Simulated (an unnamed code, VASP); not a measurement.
**Two plane-wave programs on W**

```xyz
2
Lattice="2.7368 0.0000 0.0000 -1.3684 2.3702 0.0000 0.0000 0.0000 4.8571" Properties=species:S:1:pos:R:3 pbc="T T T"
W     0.0000    1.5801    1.2143
W     1.3684    0.7901    3.6428
```

Alike in both runs: functional LDA; k mesh 13 × 13 × 7; occupations fermi-dirac, width 0.1 eV; no spin polarisation.

The unnamed code relaxed the structure, and its values are those at the end. VASP's run is a single point on that final structure, the one shown.

|  | VASP | unnamed code |
| --- | --- | --- |
| version | VASP 6.6.1 | unnamed code |
| potentials or method | VASP PAW LDA potentials, release 64 (W_sv), cutoff 520 eV | plane waves (420 eV) with PAW, scalar-relativistic |
| valence electrons in the cell | 28 | 28 |

The unnamed code gave:

- pressure (GPa): 0.0

Q: Estimate VASP's values.

A: Pressure (GPa): 1.8.

LDA's correlation is that of Perdew and Zunger in VASP and of Perdew and Wang (1992) in the unnamed code.

Spin-orbit coupling is off throughout.
